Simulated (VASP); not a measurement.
# ZrC (Fm-3m) in VASP: a series of runs

Aim: see how the results for ZrC move with the level of theory and the settings. Levels: PBE, BLYP+D4, PBEsol. Tasks: single point, relaxation of cell and atoms.

Program: VASP 6.6.1. These are calculated values, not measurements. Logs are shortened: lines on timing, memory, paths and dates and some standing lists are left out, and cuts for length are marked.

### 1 The cell of the first run

It takes space group Fm-3m (No. 225, cubic). The conventional cell has a = 4.709 Å, b = 4.709 Å, c = 4.709 Å, α = 90.00°, β = 90.00°, γ = 90.00°. Within 3.1 Å of Zr (site symmetry m-3m) lie 6 C at 2.35 Å. Within 3.1 Å of C (site symmetry m-3m) lie 6 Zr at 2.35 Å.

### 2 Single point, PBE

INCAR reads:

```
SYSTEM = ZrC
ALGO     = Normal         ! electronic algorithm
EDIFF    = 1E-6           ! SCF threshold, eV
ENCUT    = 600            ! plane-wave cutoff, eV
GGA      = PE             ! functional
GGA_COMPAT= .False.      
ISIF     = 2              ! what is computed and relaxed
ISMEAR   = -1             ! smearing method
LASPH    = .True.         ! aspherical terms in the spheres
LCHARG   = .False.        ! write CHGCAR
LREAL    = .False.        ! projectors in reciprocal space
LWAVE    = .False.        ! write WAVECAR
NBANDS   = 15             ! bands
NELM     = 120            ! most SCF steps
PREC     = Accurate       ! precision mode
SIGMA    = 0.05           ! smearing width, eV
```

KPOINTS reads:

```
k-points
0
Gamma
  10 10 10
  0 0 0
```

POSCAR reads:

```
ZrC
1.0
    0.0000000000      2.3545836587      2.3545836587
    2.3545836587      0.0000000000      2.3545836587
    2.3545836587      2.3545836587      0.0000000000
Zr C
1 1
Direct
    0.5000000000      0.5000000000      0.5000000000
    0.0000000000      0.0000000000      0.0000000000
```

Potentials or basis: VASP PAW PBE potentials, release 64 (Zr_sv, C).

Run with:

```sh
cat potpaw_PBE.64/Zr_sv/POTCAR potpaw_PBE.64/C/POTCAR > POTCAR
mpirun -np 1 vasp_std > vasp.out
```

OUTCAR:

```text
SYSTEM = ZrC
   EDIFF = 1E-6
   ENCUT = 600
   GGA = PE
   ISIF = 2
   ISMEAR = -1
   LASPH = .True.
   LREAL = .False.
   NELM = 120
   PREC = Accurate

 ion  position               nearest neighbor table
   1  0.500  0.500  0.500-   2 2.35   2 2.35   2 2.35   2 2.35   2 2.35   2 2.35
   2  0.000  0.000  0.000-   1 2.35   1 2.35   1 2.35   1 2.35   1 2.35   1 2.35

  LATTYP: Found a face centered cubic cell.
 ALAT       =     4.7091673174

  Lattice vectors:

 A1 = (   0.0000000000,   2.3545836587,   2.3545836587)
 A2 = (   2.3545836587,   0.0000000000,   2.3545836587)
 A3 = (   2.3545836587,   2.3545836587,   0.0000000000)

Analysis of symmetry for initial positions (statically):
=====================================================================
 Subroutine PRICEL returns:
 Original cell was already a primitive cell.

 Routine SETGRP: Setting up the symmetry group for a
 face centered cubic supercell.

 Subroutine GETGRP returns: Found 48 space group operations
 (whereof 48 operations were pure point group operations)
 out of a pool of 48 trial point group operations.

The static configuration has the point symmetry O_h .

Analysis of symmetry for dynamics (positions and initial velocities):
=====================================================================
 Subroutine PRICEL returns:
 Original cell was already a primitive cell.

 Routine SETGRP: Setting up the symmetry group for a
 face centered cubic supercell.

 Subroutine GETGRP returns: Found 48 space group operations
 (whereof 48 operations were pure point group operations)
 out of a pool of 48 trial point group operations.

The dynamic configuration has the point symmetry O_h .

 Subroutine INISYM returns: Found 48 space group operations
 (whereof 48 operations are pure point group operations),
 and found     1 'primitive' translations

----------------------------------------------------------------------------------------

                                     Primitive cell

  volume of cell :      26.1079

  direct lattice vectors                    reciprocal lattice vectors
     0.000000000  2.354583659  2.354583659    -0.212351767  0.212351767  0.212351767
     2.354583659  0.000000000  2.354583659     0.212351767 -0.212351767  0.212351767
     2.354583659  2.354583659  0.000000000     0.212351767  0.212351767 -0.212351767

  length of vectors
     3.329884144  3.329884144  3.329884144     0.367804049  0.367804049  0.367804049

  position of ions in fractional coordinates (direct lattice)
     0.500000000  0.500000000  0.500000000
     0.000000000  0.000000000  0.000000000

  ion indices of the primitive-cell ions
   primitive index   ion index
                 1           1
                 2           2

----------------------------------------------------------------------------------------

 KPOINTS: k-points

Automatic generation of k-mesh.
 Grid dimensions read from file:
 generate k-points for:   10   10   10

 Generating k-lattice:

  Cartesian coordinates                     Fractional coordinates (reciprocal lattice)
    -0.021235177  0.021235177  0.021235177     0.100000000  0.000000000  0.000000000
     0.021235177 -0.021235177  0.021235177     0.000000000  0.100000000  0.000000000
     0.021235177  0.021235177 -0.021235177     0.000000000  0.000000000  0.100000000

  Length of vectors
     0.036780405  0.036780405  0.036780405

  Shift w.r.t. Gamma in fractional coordinates (k-lattice)
     0.000000000  0.000000000  0.000000000

 Subroutine IBZKPT returns following result:
 ===========================================

 Found     47 irreducible k-points:

 Following reciprocal coordinates:
            Coordinates               Weight
  0.000000  0.000000  0.000000      1.000000
  0.100000  0.000000  0.000000      8.000000
  0.200000  0.000000  0.000000      8.000000
  0.300000  0.000000  0.000000      8.000000
  0.400000  0.000000  0.000000      8.000000
  0.500000  0.000000  0.000000      4.000000
[... 16 lines left out ...]
  0.300000  0.300000  0.000000      6.000000
  0.400000  0.300000  0.000000     24.000000
 [... further k-points ...]
   k-points           NKPTS =     47   k-points in BZ     NKDIM =     47   number of bands    NBANDS=     15
   number of dos      NEDOS =    301   number of ions     NIONS =      2
   total plane-waves  NPLWV =  21952
   dimension x,y,z NGX =    28 NGY =   28 NGZ =   28
   dimension x,y,z NGXF=    56 NGYF=   56 NGZF=   56
   ions per type =               1   1
   NGX,Y,Z   is equivalent  to a cutoff of  13.98, 13.98, 13.98 a.u.
   NGXF,Y,Z  is equivalent  to a cutoff of  27.96, 27.96, 27.96 a.u.
 SYSTEM =  ZrC
   PREC   = accura    normal or accurate (medium, high low for compatibility)
   ISTART =      0    job   : 0-new  1-cont  2-samecut
   ICHARG =      2    charge: 1-file 2-atom 10-const
   ISPIN  =      1    spin polarized calculation?
   LNONCOLLINEAR =      F non collinear calculations
   LSORBIT =      F    spin-orbit coupling
   LASPH  =      T    aspherical Exc in radial PAW
   ENCUT  =  600.0 eV  44.10 Ry    6.64 a.u.   6.65  6.65  6.65*2*pi/ulx,y,z
   NELM   =    120;   NELMIN=  2; NELMDL= -5     # of ELM steps
   EDIFF  = 0.1E-05   stopping-criterion for ELM
   LREAL  =      F    real-space projection
   EDIFFG = 0.1E-04   stopping-criterion for IOM
   NSW    =      0    number of steps for IOM
   IBRION =     -1    ionic relax: 0-MD 1-quasi-New 2-CG
   NFREE  =      0    steps in history (QN), initial steepest desc. (CG)
   ISIF   =      2    stress and relaxation
   ISYM   =      2    0-nonsym 1-usesym 2-fastsym
   POTIM  = 0.5000    time-step for ionic-motion
   TEBEG  =    0.0;   TEEND  =   0.0 temperature during run
   PSTRESS=    0.0 pullay stress
   NELECT =      16.0000    total number of electrons
   NUPDOWN=      -1.0000    fix difference up-down
   EMIN   =  10.00;   EMAX   =-10.00  energy-range for DOS
   EFERMI =   0.00;   METHOD = LEGACY
   ISMEAR =    -1;   SIGMA  =   0.05  broadening in eV -4-tet -1-fermi 0-gaus
   EFERMI_NEDOS =   21; number of points for ismear=-14 and -15
   IALGO  =     38    algorithm
   IMIX   =      4    mixing-type and parameters
     AMIX     =   0.40;   BMIX     =  1.00
     AMIX_MAG =   1.60;   BMIX_MAG =  1.00
  volume/ion in A,a.u.               =      13.05        88.09
  Fermi-wavevector in a.u.,A,eV,Ry     =   1.390563  2.627783 26.309120  1.933666
  Thomas-Fermi vector in A             =   2.514486
   LORBIT       =      0    0 simple, 1 ext, 2 COOP (PROOUT), +10 PAW based schemes
   GGA     = PE    functional components
   LHFCALC =     F    Hartree Fock is set to
   AEXX    =    0.0000 exact exchange contribution
   IVDW    =     0    specifies the selected vdW correction
   LEPSILON=     F    determine dielectric tensor
   LRPA    =     F    only Hartree local field effects (RPA)
 non-spin polarized calculation
  energy-cutoff  :      600.00
  volume of cell :       26.11
 maximum number of plane-waves:       893
   NGX = 13   NGY = 13   NGZ = 13

 number of electron      16.0000000 magnetization

 Free energy of the ion-electron system (eV)
  ---------------------------------------------------
  ext. energy  EPLUGINS =         0.00000000
  ---------------------------------------------------
  free energy    TOTEN  =       -19.46179757 eV

  energy without entropy =      -19.45927568  energy(sigma->0) =      -19.46053662

 E-fermi :   9.5580     XC(G=0): -12.1057

 val. band max:        9.4778380528   @ k =   0.1000   0.0000   0.0000
 cond. band min:       9.6014899746   @ k =   0.5000   0.5000   0.0000
 fundamental gap:      0.1236519219
 Fermi energy:         9.5580475034

 k-point     1 :       0.0000    0.0000    0.0000
  band No.  band energies     occupation
      1     -38.5783      2.00000
      2     -16.2927      2.00000
      3     -16.2927      2.00000
      4     -16.2927      2.00000
      5      -1.7389      2.00000
      6      10.4815      0.00000
      7      10.4815      0.00000
      8      10.4815      0.00000
      9      10.6407      0.00000
     10      10.6407      0.00000
     11      10.6407      0.00000
     12      12.3448      0.00000
     13      12.3448      0.00000
     14      16.7924      0.00000
     15      20.0026      0.00000

 k-point     2 :       0.1000    0.0000    0.0000
  band No.  band energies     occupation
      1     -38.5690      2.00000
      2     -16.3784      2.00000
      3     -16.3002      2.00000
      4     -16.3002      2.00000
      5      -1.5158      2.00000
      6       9.1846      1.99886
      7       9.4778      1.66521
      8       9.4778      1.66521
      9      11.0100      0.00000
     10      11.0100      0.00000
     11      11.4444      0.00000
     12      13.4445      0.00000
     13      13.4445      0.00000
     14      17.2645      0.00000
     15      20.6053      0.00000

 k-point     3 :       0.2000    0.0000    0.0000
  band No.  band energies     occupation
      1     -38.5444      2.00000
      2     -16.5962      2.00000
      3     -16.3198      2.00000
      4     -16.3198      2.00000
      5      -0.9021      2.00000
      6       7.5981      2.00000
      7       8.2953      2.00000
      8       8.2953      2.00000
      9      11.6573      0.00000
     10      11.6573      0.00000
     11      12.0108      0.00000
     12      15.3090      0.00000
     13      15.3090      0.00000
     14      18.2272      0.00000
     15      21.9918      0.00000
[... 343 lines left out ...]
 k-point    23 :       0.3000    0.3000    0.0000
  band No.  band energies     occupation
      1     -38.4926      2.00000
      2     -16.7890      2.00000
      3     -16.4754      2.00000
      4     -16.4754      2.00000
      5      -0.3751      2.00000
      6       6.2055      2.00000
      7       8.5619      2.00000
      8       9.2221      1.99759
      9       9.2221      1.99759
     10      13.3329      0.00000
     11      14.7110      0.00000
     12      14.7110      0.00000
     13      16.6017      0.00000
     14      21.2572      0.00000
     15      24.1953      0.00000

 k-point    24 :       0.4000    0.3000    0.0000
  band No.  band energies     occupation
      1     -38.4729      2.00000
      2     -16.8901      2.00000
      3     -16.5298      2.00000
      4     -16.5041      2.00000
      5      -0.2517      2.00000
      6       6.3727      2.00000
      7       7.8611      2.00000
      8       8.9186      1.99999
      9       9.7470      0.04465
     10      14.0686      0.00000
     11      15.0165      0.00000
     12      15.1315      0.00000
     13      17.2708      0.00000
     14      21.1436      0.00000
     15      22.4872      0.00000

 [... further k-points ...]

------------------------ aborting loop because EDIFF is reached ----------------------------------------

  FORCE on cell =-STRESS in cart. coord.  units (eV):
  Direction    XX          YY          ZZ          XY          YZ          ZX
  --------------------------------------------------------------------------------------
  -------------------------------------------------------------------------------------
  Total        0.0168967      0.0168967      0.0168967      0.0000000      0.0000000      0.0000000
  in kB        1.0369082      1.0369082      1.0369082      0.0000000      0.0000000      0.0000000
  external PRESSURE =       1.0369082 kB  Pullay stress =       0.0000000 kB

 VOLUME and BASIS-vectors are now :
 -----------------------------------------------------------------------------
  energy-cutoff  :      600.00
  volume of cell :       26.11
      direct lattice vectors                 reciprocal lattice vectors
     0.000000000  2.354583659  2.354583659    -0.212351767  0.212351767  0.212351767
     2.354583659  0.000000000  2.354583659     0.212351767 -0.212351767  0.212351767
     2.354583659  2.354583659  0.000000000     0.212351767  0.212351767 -0.212351767

 POSITION                                       TOTAL-FORCE (eV/Angst)
 -----------------------------------------------------------------------------------
      2.35458      2.35458      2.35458         0.000000     -0.000000      0.000000
      0.00000      0.00000      0.00000        -0.000000      0.000000     -0.000000
 -----------------------------------------------------------------------------------
    total drift:                                0.000000      0.000000      0.000000

  FREE ENERGIE OF THE ION-ELECTRON SYSTEM (eV)
  ---------------------------------------------------
  free  energy   TOTEN  =       -19.4617975718 eV

  energy  without entropy=      -19.4592756774  energy(sigma->0) =      -19.46053662
```

It took 35 s on 1 thread of Intel Xeon 8259CL, shared host; peak memory 0.14 GiB.

Results:

| Property | Result |
| --- | --- |
| Free energy | -19.4618 eV |
| Pressure | 0.1 GPa |
| Band gap on the k mesh | zero (bands 8 and 9 overlap by 1.26 eV) |

Levels at points of the mesh, in eV from the Fermi level:
| k point | band 4 | band 5 | band 6 | band 7 | band 8 | band 9 | band 10 | band 11 | band 12 | band 13 |
| --- | --- | --- | --- | --- | --- | --- | --- | --- | --- | --- |
| (0.00, 0.00, 0.00) | -25.85 | -11.30 | 0.92 | 0.92 | 0.92 | 1.08 | 1.08 | 1.08 | 2.79 | 2.79 |
| (0.50, 0.00, 0.00) | -25.93 | -8.25 | -5.28 | -2.92 | -2.92 | 4.46 | 4.46 | 5.29 | 6.50 | 10.06 |
| (0.50, 0.50, 0.00) | -26.13 | -10.13 | -2.08 | -1.75 | 0.04 | 0.04 | 4.41 | 5.61 | 5.61 | 7.91 |

### 3 Relaxation of cell and atoms, BLYP+D4

This run uses another cell than the first one, of 13.23 Å³/atom.

INCAR reads:

```
SYSTEM = ZrC
  PREC = Accurate
  ENCUT = 600
  EDIFF = 1E-7
  ISMEAR = -1
  SIGMA = 0.05
  LREAL = .FALSE.
  LASPH = .TRUE.
  NELM = 120
  ALGO = Normal
  ISIF = 3
  LWAVE = .FALSE.
  LCHARG = .FALSE.
  GGA = B5
  ALDAX = 1.0
  AGGAX = 1.0
  AGGAC = 1.0
  ALDAC = 0.0
  IVDW = 13
  VDW_S6 = 1.0
  VDW_S8 = 2.34076671
  VDW_A1 = 0.44488865
  VDW_A2 = 4.0933009
  IBRION = 2
  NSW = 80
  EDIFFG = -0.01
  GGA_COMPAT = .FALSE.
  NELMIN = 4
```

KPOINTS reads:

```
Automatic mesh
0
G
  10 10 10
  0 0 0
```

POSCAR reads:

```
ZrC
1.0
    0.0000000000      2.3650000000      2.3650000000
    2.3650000000      0.0000000000      2.3650000000
    2.3650000000      2.3650000000      0.0000000000
Zr C
1 1
Direct
    0.5000000000      0.5000000000      0.5000000000
    0.0000000000      0.0000000000      0.0000000000
```

Potentials or basis: VASP PAW PBE potentials, release 64 (Zr_sv, C).

Run with:

```sh
cat potpaw_PBE.64/Zr_sv/POTCAR potpaw_PBE.64/C/POTCAR > POTCAR
mpirun -np 1 vasp_std > vasp.out
```

Run time: 89 s. Hardware: 1 thread of Intel Xeon 8259CL, shared host; peak memory 0.15 GiB.

Results (log left out):

```yaml
Free_energy: -18.6007 eV
Relaxed_volume: 13.13 Å³/atom
Relaxed_cell: a = 3.336 Å, b = 3.336 Å, c = 3.336 Å, α = 60.00°, β = 60.00°, γ = 60.00°
Space_group_after_relaxing_to_0.1_Å: Fm-3m (No. 225)
Energy_gained_by_relaxing: 0.5 meV/atom
Ionic_steps: 3
Pressure_after_relaxing: 0.0 GPa
Band_gap_on_the_k_mesh: zero (bands 8 and 9 overlap by 1.22 eV)
Dispersion_energy_per_atom: -0.459 eV
```

The path:
| step | energy change (eV) | largest force (eV/Å) | pressure (GPa) | volume (Å³) |
| --- | --- | --- | --- | --- |
| 1 | 0.0000 | 0.0000 | -1.65 | 26.46 |
| 2 | 0.0015 | 0.0000 | 2.67 | 25.94 |
| 3 | -0.0011 | 0.0000 | -0.01 | 26.25 |

Final structure:
```
CELL_PARAMETERS angstrom
0.00000 2.35892 2.35892
2.35892 0.00000 2.35892
2.35892 2.35892 0.00000
ATOMIC_POSITIONS crystal
Zr 0.50000 0.50000 0.50000
C 0.00000 0.00000 0.00000
```

Levels at points of the mesh, in eV from the Fermi level:
| k point | band 4 | band 5 | band 6 | band 7 | band 8 | band 9 | band 10 | band 11 | band 12 |
| --- | --- | --- | --- | --- | --- | --- | --- | --- | --- |
| (0.00, 0.00, 0.00) | -26.00 | -11.17 | 0.88 | 0.88 | 0.88 | 1.08 | 1.08 | 1.08 | 2.72 |
| (0.50, 0.00, 0.00) | -26.07 | -8.24 | -5.12 | -2.91 | -2.91 | 4.32 | 4.32 | 5.16 | 6.84 |
| (0.50, 0.50, 0.00) | -26.26 | -10.09 | -1.96 | -1.61 | 0.04 | 0.04 | 4.28 | 5.42 | 5.42 |

Caveat: the PAW data sets were made with another functional, which shifts forces and pressure a little.

### 4 Relaxation of cell and atoms, PBEsol

This run uses another cell than the first one, of 13.23 Å³/atom.

INCAR reads:

```
PREC     = Accurate       # precision mode
ENCUT    = 600            # plane-wave cutoff, eV
EDIFF    = 1E-7           # SCF threshold, eV
ISMEAR   = -1             # smearing method
SIGMA    = 0.05           # smearing width, eV
LREAL    = False          # projectors in reciprocal space
LASPH    = True           # aspherical terms in the spheres
NELM     = 120            # most SCF steps
ALGO     = Normal         # electronic algorithm
ISIF     = 3              # what is computed and relaxed
LWAVE    = False          # write WAVECAR
LCHARG   = False          # write CHGCAR
GGA      = PS             # functional
IBRION   = 2              # ionic algorithm
NSW      = 80             # ionic steps
EDIFFG   = -0.01          # ionic threshold
GGA_COMPAT= False        
NELMIN   = 4
```

KPOINTS reads:

```
regular mesh
0
Gamma
  10 10 10
```

POSCAR is that of step 3.

Run with:

```sh
cat potpaw_PBE.64/Zr_sv/POTCAR potpaw_PBE.64/C/POTCAR > POTCAR
mpirun -np 1 vasp_std > vasp.out
```

Run time: 82 s. Hardware: 1 thread of Intel Xeon 8259CL, shared host; peak memory 0.15 GiB.

It converged, with:

| Quantity | Value |
| --- | --- |
| Free energy | -20.5739 eV |
| Relaxed volume | 12.74 Å³/atom |
| Relaxed cell | a = 3.303 Å, b = 3.303 Å, c = 3.303 Å, α = 60.00°, β = 60.00°, γ = 60.00° |
| Space group after relaxing (to 0.1 Å) | Fm-3m (No. 225) |
| Energy gained by relaxing | 13.0 meV/atom |
| Ionic steps | 4 |
| Pressure after relaxing | 0.0 GPa |
| Band gap on the k mesh | zero (bands 8 and 9 overlap by 1.28 eV) |

The path:
| step | energy change (eV) | largest force (eV/Å) | pressure (GPa) | volume (Å³) |
| --- | --- | --- | --- | --- |
| 1 | 0.0000 | 0.0000 | -8.23 | 26.46 |
| 2 | 0.0498 | 0.0000 | 16.63 | 23.94 |
| 3 | -0.0260 | 0.0000 | -0.16 | 25.49 |
| 4 | -0.0260 | 0.0000 | 0.02 | 25.48 |

Final structure:
```
Zr C
1.0
     0.00000    2.33541    2.33541
     2.33541    0.00000    2.33541
     2.33541    2.33541    0.00000
Zr C
1 1
Direct
  0.50000 0.50000 0.50000
  0.00000 0.00000 0.00000
```

Levels at points of the mesh, in eV from the Fermi level:
```csv
k point,band 6,band 7,band 8,band 9,band 10,band 11
"(0.00, 0.00, 0.00)",0.95,0.95,0.95,1.05,1.05,1.05
"(0.50, 0.00, 0.00)",-5.42,-3.02,-3.02,4.59,4.59,5.44
"(0.50, 0.50, 0.00)",-2.04,-1.89,0.08,0.08,4.56,5.80
```

Caveat: the PAW data sets were made with another functional, which shifts forces and pressure a little.

### 5 Overview

| task | level | cell | gap on the mesh (eV) | pressure (GPa) | relaxed volume (Å³/atom) |
| --- | --- | --- | --- | --- | --- |
| single point | PBE | a = 3.330 Å, angles 60.0°, 2 atoms | none | 0.1 | - |
| relaxation of cell and atoms | BLYP+D4 | relaxed from a = 3.345 Å, angles 60.0°, 2 atoms | none | 0.0 | 13.13 |
| relaxation of cell and atoms | PBEsol | relaxed from a = 3.345 Å, angles 60.0°, 2 atoms | none | 0.0 | 12.74 |

Alike in all rows: potentials or basis VASP PAW PBE potentials, release 64 (Zr_sv, C); no spin polarisation; k mesh 10 × 10 × 10; cutoff (eV) 600; smearing fermi-dirac 0.05 eV.

Caveats: the PAW data sets were made with another functional, which shifts forces and pressure a little (at least some runs).

Absolute energies hang on the potentials; compare differences alone.

The gap in the log of VASP goes by the Fermi energy; the results here count the filled bands.